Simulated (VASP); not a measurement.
# MgO (rocksalt type) (Fm-3m) in VASP: single point with PBE

Aim: the single point of MgO (rocksalt type) with PBE.

Everything below comes from runs of VASP 6.6.1. Logs are shortened: lines on timing, memory, paths and dates and some standing lists are left out, and cuts for length are marked.

## Step 1: The cell of the first run

Symmetry: Fm-3m, No. 225, cubic system. The conventional cell has a = 4.152 Å, b = 4.152 Å, c = 4.152 Å, α = 90.00°, β = 90.00°, γ = 90.00°. Within 2.7 Å of Mg (site symmetry m-3m) lie 6 O at 2.08 Å. O (site symmetry m-3m) has 6 Mg at 2.08 Å within 2.7 Å.

## Step 2: Single point, PBE (8.95 Å³/atom)

File INCAR:

```
PREC     = Accurate       # precision mode
ENCUT    = 600            # plane-wave cutoff, eV
EDIFF    = 1E-6           # SCF threshold, eV
ISMEAR   = -1             # smearing method
SIGMA    = 0.05           # smearing width, eV
LREAL    = False          # projectors in reciprocal space
LASPH    = True           # aspherical terms in the spheres
NELM     = 120            # most SCF steps
ALGO     = Normal         # electronic algorithm
ISIF     = 2              # what is computed and relaxed
LWAVE    = False          # write WAVECAR
LCHARG   = True           # write CHGCAR
GGA      = PE             # functional
LELF     = True           # ELF
LVHAR    = True         
NBANDS   = 11             # bands
GGA_COMPAT= False
```

File KPOINTS:

```
Automatic mesh
0
Gamma
  16 16 16
```

File POSCAR:

```
MgO
1.0
    0.0000000000      2.0761092333      2.0761092333
    2.0761092333      0.0000000000      2.0761092333
    2.0761092333      2.0761092333      0.0000000000
Mg O
1 1
Direct
    0.0000000000      0.0000000000      0.0000000000
    0.5000000000      0.5000000000      0.5000000000
```

Potentials or basis: VASP PAW PBE potentials, release 64 (Mg, O).

On the command line:

```bash
$ cat potpaw_PBE.64/Mg/POTCAR potpaw_PBE.64/O/POTCAR > POTCAR
$ mpirun -np 1 vasp_std > vasp.out
```

OUTCAR:

```text
PREC = Accurate
   ENCUT = 600
   EDIFF = 1E-6
   ISMEAR = -1
   LREAL = False
   LASPH = True
   NELM = 120
   ISIF = 2
   GGA = PE

 ion  position               nearest neighbor table
   1  0.000  0.000  0.000-   2 2.08   2 2.08   2 2.08   2 2.08   2 2.08   2 2.08
   2  0.500  0.500  0.500-   1 2.08   1 2.08   1 2.08   1 2.08   1 2.08   1 2.08

  LATTYP: Found a face centered cubic cell.
 ALAT       =     4.1522184666

  Lattice vectors:

 A1 = (   0.0000000000,   2.0761092333,   2.0761092333)
 A2 = (   2.0761092333,   0.0000000000,   2.0761092333)
 A3 = (   2.0761092333,   2.0761092333,   0.0000000000)

Analysis of symmetry for initial positions (statically):
=====================================================================
 Subroutine PRICEL returns:
 Original cell was already a primitive cell.

 Routine SETGRP: Setting up the symmetry group for a
 face centered cubic supercell.

 Subroutine GETGRP returns: Found 48 space group operations
 (whereof 48 operations were pure point group operations)
 out of a pool of 48 trial point group operations.

The static configuration has the point symmetry O_h .

Analysis of symmetry for dynamics (positions and initial velocities):
=====================================================================
 Subroutine PRICEL returns:
 Original cell was already a primitive cell.

 Routine SETGRP: Setting up the symmetry group for a
 face centered cubic supercell.

 Subroutine GETGRP returns: Found 48 space group operations
 (whereof 48 operations were pure point group operations)
 out of a pool of 48 trial point group operations.

The dynamic configuration has the point symmetry O_h .

 Subroutine INISYM returns: Found 48 space group operations
 (whereof 48 operations are pure point group operations),
 and found     1 'primitive' translations

----------------------------------------------------------------------------------------

                                     Primitive cell

  volume of cell :      17.8970

  direct lattice vectors                    reciprocal lattice vectors
     0.000000000  2.076109233  2.076109233    -0.240835112  0.240835112  0.240835112
     2.076109233  0.000000000  2.076109233     0.240835112 -0.240835112  0.240835112
     2.076109233  2.076109233  0.000000000     0.240835112  0.240835112 -0.240835112

  length of vectors
     2.936061835  2.936061835  2.936061835     0.417138650  0.417138650  0.417138650

  position of ions in fractional coordinates (direct lattice)
     0.000000000  0.000000000  0.000000000
     0.500000000  0.500000000  0.500000000

  ion indices of the primitive-cell ions
   primitive index   ion index
                 1           1
                 2           2

----------------------------------------------------------------------------------------

 KPOINTS: Automatic mesh

Automatic generation of k-mesh.
 Grid dimensions read from file:
 generate k-points for:   16   16   16

 Generating k-lattice:

  Cartesian coordinates                     Fractional coordinates (reciprocal lattice)
    -0.015052195  0.015052195  0.015052195     0.062500000  0.000000000  0.000000000
     0.015052195 -0.015052195  0.015052195     0.000000000  0.062500000  0.000000000
     0.015052195  0.015052195 -0.015052195     0.000000000  0.000000000  0.062500000

  Length of vectors
     0.026071166  0.026071166  0.026071166

  Shift w.r.t. Gamma in fractional coordinates (k-lattice)
     0.000000000  0.000000000  0.000000000

 Subroutine IBZKPT returns following result:
 ===========================================

 Found    145 irreducible k-points:

 Following reciprocal coordinates:
            Coordinates               Weight
  0.000000  0.000000  0.000000      1.000000
  0.062500  0.000000  0.000000      8.000000
  0.125000  0.000000  0.000000      8.000000
  0.187500  0.000000  0.000000      8.000000
  0.250000  0.000000  0.000000      8.000000
  0.312500  0.000000  0.000000      8.000000
[... 16 lines left out ...]
 -0.125000  0.062500  0.000000     24.000000
 -0.062500  0.062500  0.000000     12.000000
 [... further k-points ...]
   k-points           NKPTS =    145   k-points in BZ     NKDIM =    145   number of bands    NBANDS=     11
   number of dos      NEDOS =    301   number of ions     NIONS =      2
   total plane-waves  NPLWV =  13824
   dimension x,y,z NGX =    24 NGY =   24 NGZ =   24
   dimension x,y,z NGXF=    48 NGYF=   48 NGZF=   48
   ions per type =               1   1
   NGX,Y,Z   is equivalent  to a cutoff of  13.59, 13.59, 13.59 a.u.
   NGXF,Y,Z  is equivalent  to a cutoff of  27.18, 27.18, 27.18 a.u.
 SYSTEM =  unknown system
   PREC   = accura    normal or accurate (medium, high low for compatibility)
   ISTART =      0    job   : 0-new  1-cont  2-samecut
   ICHARG =      2    charge: 1-file 2-atom 10-const
   ISPIN  =      1    spin polarized calculation?
   LNONCOLLINEAR =      F non collinear calculations
   LSORBIT =      F    spin-orbit coupling
   LASPH  =      T    aspherical Exc in radial PAW
   ENCUT  =  600.0 eV  44.10 Ry    6.64 a.u.   5.86  5.86  5.86*2*pi/ulx,y,z
   NELM   =    120;   NELMIN=  2; NELMDL= -5     # of ELM steps
   EDIFF  = 0.1E-05   stopping-criterion for ELM
   LREAL  =      F    real-space projection
   EDIFFG = 0.1E-04   stopping-criterion for IOM
   NSW    =      0    number of steps for IOM
   IBRION =     -1    ionic relax: 0-MD 1-quasi-New 2-CG
   NFREE  =      0    steps in history (QN), initial steepest desc. (CG)
   ISIF   =      2    stress and relaxation
   ISYM   =      2    0-nonsym 1-usesym 2-fastsym
   POTIM  = 0.5000    time-step for ionic-motion
   TEBEG  =    0.0;   TEEND  =   0.0 temperature during run
   PSTRESS=    0.0 pullay stress
   NELECT =       8.0000    total number of electrons
   NUPDOWN=      -1.0000    fix difference up-down
   EMIN   =  10.00;   EMAX   =-10.00  energy-range for DOS
   EFERMI =   0.00;   METHOD = LEGACY
   ISMEAR =    -1;   SIGMA  =   0.05  broadening in eV -4-tet -1-fermi 0-gaus
   EFERMI_NEDOS =   21; number of points for ismear=-14 and -15
   IALGO  =     38    algorithm
   IMIX   =      4    mixing-type and parameters
     AMIX     =   0.40;   BMIX     =  1.00
     AMIX_MAG =   1.60;   BMIX_MAG =  1.00
  volume/ion in A,a.u.               =       8.95        60.39
  Fermi-wavevector in a.u.,A,eV,Ry     =   1.251732  2.365430 21.318051  1.566833
  Thomas-Fermi vector in A             =   2.385665
   LORBIT       =      0    0 simple, 1 ext, 2 COOP (PROOUT), +10 PAW based schemes
   GGA     = PE    functional components
   LHFCALC =     F    Hartree Fock is set to
   AEXX    =    0.0000 exact exchange contribution
   IVDW    =     0    specifies the selected vdW correction
   LEPSILON=     F    determine dielectric tensor
   LRPA    =     F    only Hartree local field effects (RPA)
 non-spin polarized calculation
  energy-cutoff  :      600.00
  volume of cell :       17.90
 maximum number of plane-waves:       612
   NGX = 11   NGY = 11   NGZ = 11

 number of electron       8.0000000 magnetization

 Free energy of the ion-electron system (eV)
  ---------------------------------------------------
  ext. energy  EPLUGINS =         0.00000000
  ---------------------------------------------------
  free energy    TOTEN  =       -11.87015139 eV

  energy without entropy =      -11.87015139  energy(sigma->0) =      -11.87015139

 E-fermi :   4.5266     XC(G=0): -11.2834

 val. band max:        3.5145719836   @ k =   0.0000   0.0000   0.0000
 cond. band min:       8.6720045627   @ k =   0.0000   0.0000   0.0000
 fundamental gap:      5.1574325790
 Fermi energy:         4.5266208075

 k-point     1 :       0.0000    0.0000    0.0000
  band No.  band energies     occupation
      1     -13.9737      2.00000
      2       3.5146      2.00000
      3       3.5146      2.00000
      4       3.5146      2.00000
      5       8.6720      0.00000
      6      19.5599      0.00000
      7      19.5599      0.00000
      8      19.5599      0.00000
      9      23.5903      0.00000
     10      25.4164      0.00000
     11      25.4164      0.00000

 k-point     2 :       0.0625    0.0000    0.0000
  band No.  band energies     occupation
      1     -13.9287      2.00000
      2       3.2361      2.00000
      3       3.4854      2.00000
      4       3.4854      2.00000
      5       8.9375      0.00000
      6      18.9446      0.00000
      7      19.6641      0.00000
      8      19.6641      0.00000
      9      24.4184      0.00000
     10      25.0983      0.00000
     11      25.0983      0.00000

 k-point     3 :       0.1250    0.0000    0.0000
  band No.  band energies     occupation
      1     -13.7980      2.00000
      2       2.5451      2.00000
      3       3.4037      2.00000
      4       3.4037      2.00000
      5       9.5804      0.00000
      6      17.8666      0.00000
      7      19.9449      0.00000
      8      19.9449      0.00000
      9      24.5196      0.00000
     10      24.5196      0.00000
     11      25.8949      0.00000

 k-point     4 :       0.1875    0.0000    0.0000
  band No.  band energies     occupation
      1     -13.5943      2.00000
      2       1.6724      2.00000
      3       3.2843      2.00000
      4       3.2843      2.00000
      5      10.3390      0.00000
      6      16.9446      0.00000
      7      20.2935      0.00000
      8      20.2935      0.00000
      9      24.1109      0.00000
     10      24.1109      0.00000
     11      26.4953      0.00000
[... 239 lines left out ...]
 k-point    22 :      -0.1875    0.0625    0.0000
  band No.  band energies     occupation
      1     -13.4805      2.00000
      2       1.3259      2.00000
      3       3.0711      2.00000
      4       3.2700      2.00000
      5      10.7406      0.00000
      6      16.5620      0.00000
      7      20.2495      0.00000
      8      20.5786      0.00000
      9      23.2547      0.00000
     10      24.6672      0.00000
     11      26.9683      0.00000

 k-point    23 :      -0.1250    0.0625    0.0000
  band No.  band energies     occupation
      1     -13.7007      2.00000
      2       2.1644      2.00000
      3       3.2319      2.00000
      4       3.3865      2.00000
      5      10.0019      0.00000
      6      17.3117      0.00000
      7      20.0721      0.00000
      8      20.1802      0.00000
      9      23.6419      0.00000
     10      24.8018      0.00000
     11      26.6922      0.00000

 k-point    24 :      -0.0625    0.0625    0.0000
  band No.  band energies     occupation
      1     -13.8554      2.00000
      2       2.8627      2.00000
      3       3.3796      2.00000
      4       3.4631      2.00000
      5       9.3248      0.00000
      6      18.2414      0.00000
      7      19.8295      0.00000
      8      19.8305      0.00000
      9      24.3382      0.00000
     10      25.1074      0.00000
     11      25.4336      0.00000

 [... further k-points ...]

------------------------ aborting loop because EDIFF is reached ----------------------------------------

  FORCE on cell =-STRESS in cart. coord.  units (eV):
  Direction    XX          YY          ZZ          XY          YZ          ZX
  --------------------------------------------------------------------------------------
  -------------------------------------------------------------------------------------
  Total        1.2916776      1.2916776      1.2916776     -0.0000000     -0.0000000      0.0000000
  in kB      115.6336190    115.6336190    115.6336190     -0.0000000     -0.0000000      0.0000000
  external PRESSURE =     115.6336190 kB  Pullay stress =       0.0000000 kB

 VOLUME and BASIS-vectors are now :
 -----------------------------------------------------------------------------
  energy-cutoff  :      600.00
  volume of cell :       17.90
      direct lattice vectors                 reciprocal lattice vectors
     0.000000000  2.076109233  2.076109233    -0.240835112  0.240835112  0.240835112
     2.076109233  0.000000000  2.076109233     0.240835112 -0.240835112  0.240835112
     2.076109233  2.076109233  0.000000000     0.240835112  0.240835112 -0.240835112

 POSITION                                       TOTAL-FORCE (eV/Angst)
 -----------------------------------------------------------------------------------
      0.00000      0.00000      0.00000         0.000000      0.000000      0.000000
      2.07611      2.07611      2.07611        -0.000000     -0.000000     -0.000000
 -----------------------------------------------------------------------------------
    total drift:                               -0.000000     -0.000000      0.000000

  FREE ENERGIE OF THE ION-ELECTRON SYSTEM (eV)
  ---------------------------------------------------
  free  energy   TOTEN  =       -11.8701513928 eV

  energy  without entropy=      -11.8701513927  energy(sigma->0) =      -11.87015139
```

Run time: 41 s. Hardware: 1 thread of Intel Xeon 8259CL, shared host; peak memory 0.17 GiB.

Results:

- Free energy: -11.8702 eV
- Pressure: 11.6 GPa
- Band gap on the k mesh: 5.16 eV

Caveat: the cell stands under pressure. A k mesh can miss the band edges.
